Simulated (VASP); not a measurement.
# Sc2BSb3 (Cm) in VASP: single point with PBE

Aim: the single point of Sc2BSb3 with PBE.

Everything below comes from runs of VASP 6.6.1. Logs are shortened: lines on timing, memory, paths and dates and some standing lists are left out, and cuts for length are marked.

**1. The cell of the first run**

It takes space group Cm (No. 8, monoclinic). The conventional cell has a = 9.995 Å, b = 4.816 Å, c = 6.788 Å, α = 90.00°, β = 125.77°, γ = 90.00°. Sc (site symmetry m) has 1 B at 2.36 Å and 6 Sb at 3.05 to 3.23 Å and 1 Sc at 3.23 Å within 3.3 Å. Within 3.4 Å of Sc (site symmetry m) lie 1 B at 2.50 Å and 7 Sb at 3.02 to 3.37 Å and 1 Sc at 3.23 Å. B (site symmetry m) has 4 Sb at 2.33 to 2.47 Å and 2 Sc at 2.36 to 2.50 Å within 3.1 Å. Sb (site symmetry m) has 1 B at 2.33 Å and 5 Sc at 3.05 to 3.37 Å and 2 Sb at 3.24 Å within 3.4 Å. Within 3.3 Å of Sb (site symmetry m) lie 2 B at 2.47 Å and 4 Sc at 3.11 to 3.19 Å and 3 Sb at 3.24 to 3.29 Å. Sb (site symmetry m) has 1 B at 2.34 Å and 3 Sc at 3.02 to 3.08 Å within 3.1 Å.

The cell was generated, and may not be a known phase.

**2. Single point, PBE**

Input file INCAR:

```
PREC = Accurate
ENCUT = 500
EDIFF = 1E-6
ISMEAR = 0
SIGMA = 0.2
LREAL = F
LASPH = T
NELM = 120
ALGO = Normal
ISIF = 2
LWAVE = F
LCHARG = F
GGA = PE
NBANDS = 29
GGA_COMPAT = F
```

Input file KPOINTS:

```
Automatic mesh
0
Gamma
  4 4 3
```

Input file POSCAR:

```
Sc2BSb3
1.0
    4.9916696941     -2.4077968373      0.2361687753
    4.9916696941      2.4077968373      0.2361687753
   -4.2234269411      0.0000000000      5.3137635697
Sc B Sb
2 1 3
Direct
    0.5075884132      0.5075884132      0.2015411171
    0.3808043374      0.3808043374      0.6408065583
    0.2363874615      0.2363874615      0.8418202270
    0.9858544210      0.9858544210      0.4567676561
    0.7418992161      0.7418992161      0.7655819417
    0.1474696908      0.1474696908      0.0934824399
```

Potentials or basis: VASP PAW PBE potentials, release 64 (Sc_sv, B, Sb).

On the command line:

```
$ cat potpaw_PBE.64/Sc_sv/POTCAR potpaw_PBE.64/B/POTCAR potpaw_PBE.64/Sb/POTCAR > POTCAR
$ mpirun -np 1 vasp_std > vasp.out
```

OUTCAR:

```text
PREC = Accurate
   ENCUT = 500
   EDIFF = 1E-6
   ISMEAR = 0
   LREAL = F
   LASPH = T
   NELM = 120
   ISIF = 2
   GGA = PE

 ion  position               nearest neighbor table
   1  0.508  0.508  0.202-   3 2.36   4 3.05   4 3.05   6 3.08   6 3.08   5 3.11   6 3.23   2 3.23
                             5 3.52   5 3.52
   2  0.381  0.381  0.641-   3 2.50   6 3.02   5 3.13   5 3.13   4 3.16   4 3.16   5 3.19   1 3.23
                             4 3.37   6 3.57   6 3.57
   3  0.236  0.236  0.842-   4 2.33   6 2.34   1 2.36   5 2.47   5 2.47   2 2.50
   4  0.986  0.986  0.457-   3 2.33   1 3.05   1 3.05   2 3.16   2 3.16   5 3.24   5 3.24   2 3.37
                             6 3.62   6 3.65   6 3.68   6 3.68
   5  0.742  0.742  0.766-   3 2.47   3 2.47   1 3.11   2 3.13   2 3.13   2 3.19   4 3.24   4 3.24
                             6 3.29   1 3.52   1 3.52   6 3.75   6 3.75
   6  0.147  0.147  0.093-   3 2.34   2 3.02   1 3.08   1 3.08   1 3.23   5 3.29   2 3.57   2 3.57
                             4 3.62   4 3.65   4 3.68   4 3.68   5 3.75   5 3.75

  LATTYP: Found a base centered monoclinic cell.
 ALAT       =     9.9945068964
 B/A-ratio  =     0.4818240384
 C/A-ratio  =     0.6791470927
 COS(beta)  =    -0.5845216086

  Lattice vectors:

 A1 = (   4.9916696941,  -2.4077968373,   0.2361687753)
 A2 = (   4.9916696941,   2.4077968373,   0.2361687753)
 A3 = (  -4.2234269411,   0.0000000000,   5.3137635697)

Analysis of symmetry for initial positions (statically):
=====================================================================
 Subroutine PRICEL returns:
 Original cell was already a primitive cell.

 Routine SETGRP: Setting up the symmetry group for a
 base centered monoclinic supercell.

 Subroutine GETGRP returns: Found  2 space group operations
 (whereof  2 operations were pure point group operations)
 out of a pool of  4 trial point group operations.

The static configuration has the point symmetry C_1h.

Analysis of symmetry for dynamics (positions and initial velocities):
=====================================================================
 Subroutine PRICEL returns:
 Original cell was already a primitive cell.

 Routine SETGRP: Setting up the symmetry group for a
 base centered monoclinic supercell.

 Subroutine GETGRP returns: Found  2 space group operations
 (whereof  2 operations were pure point group operations)
 out of a pool of  4 trial point group operations.

The dynamic configuration has the point symmetry C_1h.

 Subroutine INISYM returns: Found  2 space group operations
 (whereof  2 operations are pure point group operations),
 and found     1 'primitive' translations

----------------------------------------------------------------------------------------

                                     Primitive cell

  volume of cell :     132.5347

  direct lattice vectors                    reciprocal lattice vectors
     4.991669694 -2.407796837  0.236168775     0.096536674 -0.207658716  0.076728215
     4.991669694  2.407796837  0.236168775     0.096536674  0.207658716  0.076728215
    -4.223426941  0.000000000  5.313763570    -0.008581092  0.000000000  0.181370204

  length of vectors
     5.547073790  5.547073790  6.787740302     0.241513335  0.241513335  0.181573087

  position of ions in fractional coordinates (direct lattice)
     0.507588413  0.507588413  0.201541117
     0.380804337  0.380804337  0.640806558
     0.236387462  0.236387462  0.841820227
     0.985854421  0.985854421  0.456767656
     0.741899216  0.741899216  0.765581942
     0.147469691  0.147469691  0.093482440

  ion indices of the primitive-cell ions
   primitive index   ion index
                 1           1
                 2           2
                 3           3
                 4           4
                 5           5
                 6           6

----------------------------------------------------------------------------------------

 KPOINTS: Automatic mesh

Automatic generation of k-mesh.
 Grid dimensions read from file:
 generate k-points for:    4    4    3

 Generating k-lattice:

  Cartesian coordinates                     Fractional coordinates (reciprocal lattice)
     0.024134169 -0.051914679  0.019182054     0.250000000  0.000000000  0.000000000
     0.024134169  0.051914679  0.019182054     0.000000000  0.250000000  0.000000000
    -0.002860364  0.000000000  0.060456735     0.000000000  0.000000000  0.333333333

  Length of vectors
     0.060378334  0.060378334  0.060524362

  Shift w.r.t. Gamma in fractional coordinates (k-lattice)
     0.000000000  0.000000000  0.000000000

 Subroutine IBZKPT returns following result:
 ===========================================

 Found     17 irreducible k-points:

 Following reciprocal coordinates:
            Coordinates               Weight
  0.000000  0.000000  0.000000      1.000000
  0.250000  0.000000  0.000000      4.000000
  0.500000  0.000000  0.000000      2.000000
  0.250000  0.250000  0.000000      2.000000
  0.500000  0.250000  0.000000      4.000000
 -0.250000  0.250000  0.000000      2.000000
[... 9 lines left out ...]
 -0.250000  0.500000  0.333333      4.000000
 -0.250000 -0.250000  0.333333      2.000000
   k-points           NKPTS =     17   k-points in BZ     NKDIM =     17   number of bands    NBANDS=     29
   number of dos      NEDOS =    301   number of ions     NIONS =      6
   total plane-waves  NPLWV =  80000
   dimension x,y,z NGX =    40 NGY =   40 NGZ =   50
   dimension x,y,z NGXF=    80 NGYF=   80 NGZF=  100
   ions per type =               2   1   3
   NGX,Y,Z   is equivalent  to a cutoff of  11.99, 11.99, 12.25 a.u.
   NGXF,Y,Z  is equivalent  to a cutoff of  23.98, 23.98, 24.49 a.u.
 SYSTEM =  unknown system
   PREC   = accura    normal or accurate (medium, high low for compatibility)
   ISTART =      0    job   : 0-new  1-cont  2-samecut
   ICHARG =      2    charge: 1-file 2-atom 10-const
   ISPIN  =      1    spin polarized calculation?
   LNONCOLLINEAR =      F non collinear calculations
   LSORBIT =      F    spin-orbit coupling
   LASPH  =      T    aspherical Exc in radial PAW
   ENCUT  =  500.0 eV  36.75 Ry    6.06 a.u.  10.11 10.11 12.38*2*pi/ulx,y,z
   NELM   =    120;   NELMIN=  2; NELMDL= -5     # of ELM steps
   EDIFF  = 0.1E-05   stopping-criterion for ELM
   LREAL  =      F    real-space projection
   EDIFFG = 0.1E-04   stopping-criterion for IOM
   NSW    =      0    number of steps for IOM
   IBRION =     -1    ionic relax: 0-MD 1-quasi-New 2-CG
   NFREE  =      0    steps in history (QN), initial steepest desc. (CG)
   ISIF   =      2    stress and relaxation
   ISYM   =      2    0-nonsym 1-usesym 2-fastsym
   POTIM  = 0.5000    time-step for ionic-motion
   TEBEG  =    0.0;   TEEND  =   0.0 temperature during run
   PSTRESS=    0.0 pullay stress
   NELECT =      40.0000    total number of electrons
   NUPDOWN=      -1.0000    fix difference up-down
   EMIN   =  10.00;   EMAX   =-10.00  energy-range for DOS
   EFERMI =   0.00;   METHOD = LEGACY
   ISMEAR =     0;   SIGMA  =   0.20  broadening in eV -4-tet -1-fermi 0-gaus
   EFERMI_NEDOS =   21; number of points for ismear=-14 and -15
   IALGO  =     38    algorithm
   IMIX   =      4    mixing-type and parameters
     AMIX     =   0.40;   BMIX     =  1.00
     AMIX_MAG =   1.60;   BMIX_MAG =  1.00
  volume/ion in A,a.u.               =      22.09       149.06
  Fermi-wavevector in a.u.,A,eV,Ry     =   1.098125  2.075154 16.406959  1.205877
  Thomas-Fermi vector in A             =   2.234497
   LORBIT       =      0    0 simple, 1 ext, 2 COOP (PROOUT), +10 PAW based schemes
   GGA     = PE    functional components
   LHFCALC =     F    Hartree Fock is set to
   AEXX    =    0.0000 exact exchange contribution
   IVDW    =     0    specifies the selected vdW correction
   LEPSILON=     F    determine dielectric tensor
   LRPA    =     F    only Hartree local field effects (RPA)
 non-spin polarized calculation
 Gauss-broadening in eV      SIGMA  =   0.20
  energy-cutoff  :      500.00
  volume of cell :      132.53
 maximum number of plane-waves:      3388
   NGX = 21   NGY = 21   NGZ = 25

 number of electron      39.9999998 magnetization

 Free energy of the ion-electron system (eV)
  ---------------------------------------------------
  ext. energy  EPLUGINS =         0.00000000
  ---------------------------------------------------
  free energy    TOTEN  =       -33.04216822 eV

  energy without entropy =      -32.99445592  energy(sigma->0) =      -33.01831207

 E-fermi :   7.1958     XC(G=0): -10.2595

 val. band max:        7.1422716283   @ k =   0.0000   0.0000   0.0000
 cond. band min:       7.2337521089   @ k =   0.2500   0.2500   0.0000
 fundamental gap:      0.0914804806
 Fermi energy:         7.1958351642

 k-point     1 :       0.0000    0.0000    0.0000
  band No.  band energies     occupation
      1     -42.9881      2.00000
      2     -42.8072      2.00000
      3     -21.6903      2.00000
      4     -21.6527      2.00000
      5     -21.5538      2.00000
      6     -21.4938      2.00000
[... 21 lines left out ...]
     28      10.0794      0.00000
     29      10.1816      0.00000

 k-point     2 :       0.2500    0.0000    0.0000
  band No.  band energies     occupation
      1     -42.9880      2.00000
      2     -42.8072      2.00000
      3     -21.6929      2.00000
      4     -21.6525      2.00000
      5     -21.5548      2.00000
      6     -21.4962      2.00000
[... 21 lines left out ...]
     28       9.6224      0.00000
     29       9.7878      0.00000

 k-point     3 :       0.5000    0.0000    0.0000
  band No.  band energies     occupation
      1     -42.9879      2.00000
      2     -42.8072      2.00000
      3     -21.6955      2.00000
      4     -21.6524      2.00000
      5     -21.5557      2.00000
      6     -21.4986      2.00000
[... 414 lines left out ...]
      5     -21.5481      2.00000
      6     -21.4965      2.00000
[... 21 lines left out ...]
     28       9.4297      0.00000
     29       9.7338      0.00000

 k-point    17 :      -0.2500   -0.2500    0.3333
  band No.  band energies     occupation
      1     -42.9880      2.00000
      2     -42.8073      2.00000
      3     -21.6905      2.00000
      4     -21.6529      2.00000
      5     -21.5476      2.00000
      6     -21.4940      2.00000
[... 21 lines left out ...]
     28       9.6326      0.00000
     29      10.1147      0.00000

------------------------ aborting loop because EDIFF is reached ----------------------------------------

  FORCE on cell =-STRESS in cart. coord.  units (eV):
  Direction    XX          YY          ZZ          XY          YZ          ZX
  --------------------------------------------------------------------------------------
  -------------------------------------------------------------------------------------
  Total        0.0994527      0.0067245      0.1737321      0.0000000      0.0000000     -0.0990902
  in kB        1.2022579      0.0812906      2.1002010      0.0000000      0.0000000     -1.1978757
  external PRESSURE =       1.1279165 kB  Pullay stress =       0.0000000 kB

 VOLUME and BASIS-vectors are now :
 -----------------------------------------------------------------------------
  energy-cutoff  :      500.00
  volume of cell :      132.53
      direct lattice vectors                 reciprocal lattice vectors
     4.991669694 -2.407796837  0.236168775     0.096536674 -0.207658716  0.076728215
     4.991669694  2.407796837  0.236168775     0.096536674  0.207658716  0.076728215
    -4.223426941  0.000000000  5.313763570    -0.008581092  0.000000000  0.181370204

 POSITION                                       TOTAL-FORCE (eV/Angst)
 -----------------------------------------------------------------------------------
      4.21623      0.00000      1.31069        -0.041910      0.000000      0.029490
      1.09530      0.00000      3.58496         0.011701      0.000000      0.007642
     -1.19543      0.00000      4.58489         0.065822      0.000000      0.007317
      7.91299      0.00000      2.89281         0.025226      0.000000     -0.020062
      4.17325      0.00000      4.41855        -0.021708      0.000000      0.020797
      1.07742      0.00000      0.56640        -0.039130      0.000000     -0.045183
 -----------------------------------------------------------------------------------
    total drift:                               -0.000727      0.000000      0.000096

  FREE ENERGIE OF THE ION-ELECTRON SYSTEM (eV)
  ---------------------------------------------------
  free  energy   TOTEN  =       -33.0421682178 eV

  energy  without entropy=      -32.9944559209  energy(sigma->0) =      -33.01831207
```

Run time: 2.3 min. Hardware: 1 thread of Intel Xeon 8481C, shared host; peak memory 0.29 GiB.

What came out:

```
Free energy            : -33.0422 eV
Pressure               : 0.1 GPa
Largest force          : 0.066 eV/Å
Band gap on the k mesh : zero (bands 20 and 21 overlap by 0.60 eV)
```

Forces on the atoms (eV/Å):
```
Sc  -0.042  0.000  0.029
Sc   0.012  0.000  0.008
B    0.066  0.000  0.007
Sb   0.025  0.000 -0.020
Sb  -0.022  0.000  0.021
Sb  -0.039  0.000 -0.045
```

Caveat: the k points lie up to 0.38 Å⁻¹ apart, too coarse for converged energies and pressures of a metal; spin-orbit coupling is left out, which moves the levels of the heavy elements.

The gap in the log of VASP goes by the Fermi energy; the results here count the filled bands.